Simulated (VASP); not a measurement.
# Hf3TlS4 (Pm-3m) in VASP: single point with PBE

Aim: the single point of Hf3TlS4 with PBE.

All numbers are computed with VASP 6.6.1; they aren't measurements. Logs are shortened: lines on timing, memory, paths and dates and some standing lists are left out, and cuts for length are marked.

## (1) The cell of the first run

Symmetry: Pm-3m, No. 221, cubic system. Conventional cell: a = 5.358 Å, b = 5.358 Å, c = 5.358 Å, α = 90.00°, β = 90.00°, γ = 90.00°. Within 3.5 Å of Hf (site symmetry 4/mmm) lie 6 S at 2.68 Å. Within 3.5 Å of Tl (site symmetry m-3m) lie 6 S at 2.68 Å. S (site symmetry m-3m) has 6 Hf at 2.68 Å within 3.5 Å. S (site symmetry 4/mmm) has 4 Hf at 2.68 Å and 2 Tl at 2.68 Å within 3.5 Å.

The cell was generated, and may not be a known phase.

## (2) Single point, PBE

Contents of INCAR:

```
SYSTEM = Hf3TlS4
PREC     = Accurate       ! precision mode
ENCUT    = 500            ! plane-wave cutoff, eV
EDIFF    = 1E-6           ! SCF threshold, eV
ISMEAR   = 0              ! smearing method
SIGMA    = 0.2            ! smearing width, eV
LREAL    = .FALSE.        ! projectors in reciprocal space
LASPH    = .TRUE.         ! aspherical terms in the spheres
NELM     = 120            ! most SCF steps
ALGO     = Normal         ! electronic algorithm
ISIF     = 2              ! what is computed and relaxed
LWAVE    = .FALSE.        ! write WAVECAR
LCHARG   = .FALSE.        ! write CHGCAR
GGA      = PE             ! functional
NBANDS   = 44             ! bands
GGA_COMPAT= .FALSE.
```

Contents of KPOINTS:

```
Automatic mesh
0
G
  3 3 3
  0 0 0
```

Contents of POSCAR:

```
Hf3TlS4
1.0
    5.3579096100      0.0000000000      0.0000000000
    0.0000000000      5.3579096100      0.0000000000
    0.0000000000      0.0000000000      5.3579096100
Hf Tl S
3 1 4
Direct
    0.0000000000      0.0000000000      0.5000000000
    0.0000000000      0.5000000000      0.0000000000
    0.5000000000      0.0000000000      0.0000000000
    0.5000000000      0.5000000000      0.5000000000
    0.0000000000      0.0000000000      0.0000000000
    0.5000000000      0.5000000000      0.0000000000
    0.5000000000      0.0000000000      0.5000000000
    0.0000000000      0.5000000000      0.5000000000
```

Potentials or basis: VASP PAW PBE potentials, release 64 (Hf_pv, Tl_d, S).

Launch:

```
$ cat potpaw_PBE.64/Hf_pv/POTCAR potpaw_PBE.64/Tl_d/POTCAR potpaw_PBE.64/S/POTCAR > POTCAR
$ mpirun -np 1 vasp_std > vasp.out
```

OUTCAR:

```text
SYSTEM = Hf3TlS4
   PREC = Accurate
   ENCUT = 500
   EDIFF = 1E-6
   ISMEAR = 0
   LREAL = .FALSE.
   LASPH = .TRUE.
   NELM = 120
   ISIF = 2
   GGA = PE

 ion  position               nearest neighbor table
   1  0.000  0.000  0.500-   5 2.68   7 2.68   8 2.68   5 2.68   8 2.68   7 2.68   2 3.79   3 3.79
                             2 3.79   2 3.79   4 3.79   3 3.79   2 3.79   3 3.79   4 3.79   4 3.79
   2  0.000  0.500  0.000-   5 2.68   6 2.68   8 2.68   8 2.68   5 2.68   6 2.68   1 3.79   4 3.79
                             1 3.79   1 3.79   3 3.79   3 3.79   1 3.79   3 3.79   4 3.79   4 3.79
   3  0.500  0.000  0.000-   5 2.68   6 2.68   7 2.68   7 2.68   6 2.68   5 2.68   1 3.79   4 3.79
                             1 3.79   2 3.79   4 3.79   2 3.79   4 3.79   1 3.79   2 3.79   4 3.79
   4  0.500  0.500  0.500-   6 2.68   7 2.68   8 2.68   6 2.68   7 2.68   8 2.68   2 3.79   3 3.79
                             1 3.79   1 3.79   3 3.79   2 3.79   3 3.79   1 3.79   2 3.79   3 3.79
   5  0.000  0.000  0.000-   1 2.68   2 2.68   3 2.68   1 2.68   2 2.68   3 2.68
   6  0.500  0.500  0.000-   2 2.68   3 2.68   4 2.68   4 2.68   3 2.68   2 2.68
   7  0.500  0.000  0.500-   1 2.68   3 2.68   4 2.68   3 2.68   4 2.68   1 2.68
   8  0.000  0.500  0.500-   1 2.68   2 2.68   4 2.68   2 2.68   1 2.68   4 2.68

  LATTYP: Found a simple cubic cell.
 ALAT       =     5.3579096100

  Lattice vectors:

 A1 = (   5.3579096100,   0.0000000000,   0.0000000000)
 A2 = (   0.0000000000,   5.3579096100,   0.0000000000)
 A3 = (   0.0000000000,   0.0000000000,   5.3579096100)

Analysis of symmetry for initial positions (statically):
=====================================================================
 Subroutine PRICEL returns:
 Original cell was already a primitive cell.

 Routine SETGRP: Setting up the symmetry group for a
 simple cubic supercell.

 Subroutine GETGRP returns: Found 48 space group operations
 (whereof 48 operations were pure point group operations)
 out of a pool of 48 trial point group operations.

The static configuration has the point symmetry O_h .

Analysis of symmetry for dynamics (positions and initial velocities):
=====================================================================
 Subroutine PRICEL returns:
 Original cell was already a primitive cell.

 Routine SETGRP: Setting up the symmetry group for a
 simple cubic supercell.

 Subroutine GETGRP returns: Found 48 space group operations
 (whereof 48 operations were pure point group operations)
 out of a pool of 48 trial point group operations.

The dynamic configuration has the point symmetry O_h .

 Subroutine INISYM returns: Found 48 space group operations
 (whereof 48 operations are pure point group operations),
 and found     1 'primitive' translations

----------------------------------------------------------------------------------------

                                     Primitive cell

  volume of cell :     153.8106

  direct lattice vectors                    reciprocal lattice vectors
     5.357909610  0.000000000  0.000000000     0.186639953  0.000000000  0.000000000
     0.000000000  5.357909610  0.000000000     0.000000000  0.186639953  0.000000000
     0.000000000  0.000000000  5.357909610     0.000000000  0.000000000  0.186639953

  length of vectors
     5.357909610  5.357909610  5.357909610     0.186639953  0.186639953  0.186639953

  position of ions in fractional coordinates (direct lattice)
     0.000000000  0.000000000  0.500000000
     0.000000000  0.500000000  0.000000000
     0.500000000  0.000000000  0.000000000
     0.500000000  0.500000000  0.500000000
     0.000000000  0.000000000  0.000000000
     0.500000000  0.500000000  0.000000000
     0.500000000  0.000000000  0.500000000
     0.000000000  0.500000000  0.500000000

  ion indices of the primitive-cell ions
   primitive index   ion index
                 1           1
                 2           2
                 3           3
                 4           4
                 5           5
                 6           6
                 7           7
                 8           8

----------------------------------------------------------------------------------------

 KPOINTS: Automatic mesh

Automatic generation of k-mesh.
 Grid dimensions read from file:
 generate k-points for:    3    3    3

 Generating k-lattice:

  Cartesian coordinates                     Fractional coordinates (reciprocal lattice)
     0.062213318  0.000000000  0.000000000     0.333333333  0.000000000  0.000000000
     0.000000000  0.062213318  0.000000000     0.000000000  0.333333333  0.000000000
     0.000000000  0.000000000  0.062213318     0.000000000  0.000000000  0.333333333

  Length of vectors
     0.062213318  0.062213318  0.062213318

  Shift w.r.t. Gamma in fractional coordinates (k-lattice)
     0.000000000  0.000000000  0.000000000

 Subroutine IBZKPT returns following result:
 ===========================================

 Found      4 irreducible k-points:

 Following reciprocal coordinates:
            Coordinates               Weight
  0.000000  0.000000  0.000000      1.000000
  0.333333  0.000000  0.000000      6.000000
  0.333333  0.333333  0.000000     12.000000
  0.333333  0.333333  0.333333      8.000000
   k-points           NKPTS =      4   k-points in BZ     NKDIM =      4   number of bands    NBANDS=     44
   number of dos      NEDOS =    301   number of ions     NIONS =      8
   total plane-waves  NPLWV =  64000
   dimension x,y,z NGX =    40 NGY =   40 NGZ =   40
   dimension x,y,z NGXF=    80 NGYF=   80 NGZF=   80
   ions per type =               3   1   4
   NGX,Y,Z   is equivalent  to a cutoff of  12.41, 12.41, 12.41 a.u.
   NGXF,Y,Z  is equivalent  to a cutoff of  24.82, 24.82, 24.82 a.u.
 SYSTEM =  Hf3TlS4
   PREC   = accura    normal or accurate (medium, high low for compatibility)
   ISTART =      0    job   : 0-new  1-cont  2-samecut
   ICHARG =      2    charge: 1-file 2-atom 10-const
   ISPIN  =      1    spin polarized calculation?
   LNONCOLLINEAR =      F non collinear calculations
   LSORBIT =      F    spin-orbit coupling
   LASPH  =      T    aspherical Exc in radial PAW
   ENCUT  =  500.0 eV  36.75 Ry    6.06 a.u.   9.77  9.77  9.77*2*pi/ulx,y,z
   NELM   =    120;   NELMIN=  2; NELMDL= -5     # of ELM steps
   EDIFF  = 0.1E-05   stopping-criterion for ELM
   LREAL  =      F    real-space projection
   EDIFFG = 0.1E-04   stopping-criterion for IOM
   NSW    =      0    number of steps for IOM
   IBRION =     -1    ionic relax: 0-MD 1-quasi-New 2-CG
   NFREE  =      0    steps in history (QN), initial steepest desc. (CG)
   ISIF   =      2    stress and relaxation
   ISYM   =      2    0-nonsym 1-usesym 2-fastsym
   POTIM  = 0.5000    time-step for ionic-motion
   TEBEG  =    0.0;   TEEND  =   0.0 temperature during run
   PSTRESS=    0.0 pullay stress
   NELECT =      67.0000    total number of electrons
   NUPDOWN=      -1.0000    fix difference up-down
   EMIN   =  10.00;   EMAX   =-10.00  energy-range for DOS
   EFERMI =   0.00;   METHOD = LEGACY
   ISMEAR =     0;   SIGMA  =   0.20  broadening in eV -4-tet -1-fermi 0-gaus
   EFERMI_NEDOS =   21; number of points for ismear=-14 and -15
   IALGO  =     38    algorithm
   IMIX   =      4    mixing-type and parameters
     AMIX     =   0.40;   BMIX     =  1.00
     AMIX_MAG =   1.60;   BMIX_MAG =  1.00
  volume/ion in A,a.u.               =      19.23       129.75
  Fermi-wavevector in a.u.,A,eV,Ry     =   1.240998  2.345146 20.954003  1.540076
  Thomas-Fermi vector in A             =   2.375415
   LORBIT       =      0    0 simple, 1 ext, 2 COOP (PROOUT), +10 PAW based schemes
   GGA     = PE    functional components
   LHFCALC =     F    Hartree Fock is set to
   AEXX    =    0.0000 exact exchange contribution
   IVDW    =     0    specifies the selected vdW correction
   LEPSILON=     F    determine dielectric tensor
   LRPA    =     F    only Hartree local field effects (RPA)
 non-spin polarized calculation
 Gauss-broadening in eV      SIGMA  =   0.20
  energy-cutoff  :      500.00
  volume of cell :      153.81
 maximum number of plane-waves:      3922
 NGX is ok and might be reduce to    40

 number of electron      67.0000006 magnetization

 Free energy of the ion-electron system (eV)
  ---------------------------------------------------
  ext. energy  EPLUGINS =         0.00000000
  ---------------------------------------------------
  free energy    TOTEN  =       -54.00501511 eV

  energy without entropy =      -53.85004110  energy(sigma->0) =      -53.92752810

 E-fermi :   7.8799     XC(G=0): -11.0521

 val. band max:        7.8392159052   @ k =   0.0000   0.0000   0.0000
 cond. band min:       7.9617005476   @ k =   0.3333   0.3333   0.3333
 fundamental gap:      0.1224846423
 Fermi energy:         7.8798930740

 k-point     1 :       0.0000    0.0000    0.0000
  band No.  band energies     occupation
      1     -24.4469      2.00000
      2     -24.4469      2.00000
      3     -24.4469      2.00000
      4     -24.4104      2.00000
      5     -24.4104      2.00000
      6     -24.4104      2.00000
[... 36 lines left out ...]
     43       8.7547      0.00000
     44       9.9745      0.00000

 k-point     2 :       0.3333    0.0000    0.0000
  band No.  band energies     occupation
      1     -24.4363      2.00000
      2     -24.4363      2.00000
      3     -24.4340      2.00000
      4     -24.4141      2.00000
      5     -24.4141      2.00000
      6     -24.4138      2.00000
[... 36 lines left out ...]
     43       9.7475      0.00000
     44       9.7475      0.00000

 k-point     3 :       0.3333    0.3333    0.0000
  band No.  band energies     occupation
      1     -24.4574      2.00000
      2     -24.4268      2.00000
      3     -24.4260      2.00000
      4     -24.4235      2.00000
      5     -24.4151      2.00000
      6     -24.3861      2.00000
[... 36 lines left out ...]
     43       9.7548      0.00000
     44      11.2369      0.00000

 k-point     4 :       0.3333    0.3333    0.3333
  band No.  band energies     occupation
      1     -24.4612      2.00000
      2     -24.4547      2.00000
      3     -24.4547      2.00000
      4     -24.4257      2.00000
      5     -24.3870      2.00000
      6     -24.3870      2.00000
[... 36 lines left out ...]
     43      10.5737      0.00000
     44      11.1766      0.00000

------------------------ aborting loop because EDIFF is reached ----------------------------------------

  FORCE on cell =-STRESS in cart. coord.  units (eV):
  Direction    XX          YY          ZZ          XY          YZ          ZX
  --------------------------------------------------------------------------------------
  -------------------------------------------------------------------------------------
  Total       -0.6421871     -0.6421871     -0.6421871     -0.0000000      0.0000000     -0.0000000
  in kB       -6.6893820     -6.6893820     -6.6893820     -0.0000000      0.0000000     -0.0000000
  external PRESSURE =      -6.6893820 kB  Pullay stress =       0.0000000 kB

 VOLUME and BASIS-vectors are now :
 -----------------------------------------------------------------------------
  energy-cutoff  :      500.00
  volume of cell :      153.81
      direct lattice vectors                 reciprocal lattice vectors
     5.357909610  0.000000000  0.000000000     0.186639953  0.000000000  0.000000000
     0.000000000  5.357909610  0.000000000     0.000000000  0.186639953  0.000000000
     0.000000000  0.000000000  5.357909610     0.000000000  0.000000000  0.186639953

 POSITION                                       TOTAL-FORCE (eV/Angst)
 -----------------------------------------------------------------------------------
      0.00000      0.00000      2.67895         0.000000      0.000000      0.000000
      0.00000      2.67895      0.00000         0.000000      0.000000      0.000000
      2.67895      0.00000      0.00000         0.000000      0.000000      0.000000
      2.67895      2.67895      2.67895         0.000000      0.000000      0.000000
      0.00000      0.00000      0.00000         0.000000      0.000000      0.000000
      2.67895      2.67895      0.00000         0.000000      0.000000      0.000000
      2.67895      0.00000      2.67895         0.000000      0.000000      0.000000
      0.00000      2.67895      2.67895         0.000000      0.000000      0.000000
 -----------------------------------------------------------------------------------
    total drift:                               -0.000000      0.000000     -0.000000

  FREE ENERGIE OF THE ION-ELECTRON SYSTEM (eV)
  ---------------------------------------------------
  free  energy   TOTEN  =       -54.0050151109 eV

  energy  without entropy=      -53.8500410951  energy(sigma->0) =      -53.92752810
```

It took 38 s on 1 thread of Intel Xeon 8481C, shared host; peak memory 0.25 GiB.

Results:

```yaml
Free_energy: -54.0050 eV
Pressure: -0.7 GPa
Band_gap_on_the_k_mesh: zero (an odd number of electrons rules out a gap without spin polarisation)
```

Levels at points of the mesh, in eV from the Fermi level:
```tsv
k point	band 32	band 33	band 34	band 35	band 36	band 37
(0.00, 0.00, 0.00)	-2.54	-2.54	-2.54	-0.06	-0.06	-0.06
```

Caveat: the k points lie up to 0.39 Å⁻¹ apart, too coarse for converged energies and pressures of a metal; spin-orbit coupling is left out, which moves the levels of the heavy elements; an odd number of electrons without spin polarisation forces a metal; a magnetic or distorted state may lie lower.

The gap in the log of VASP goes by the Fermi energy; the results here count the filled bands.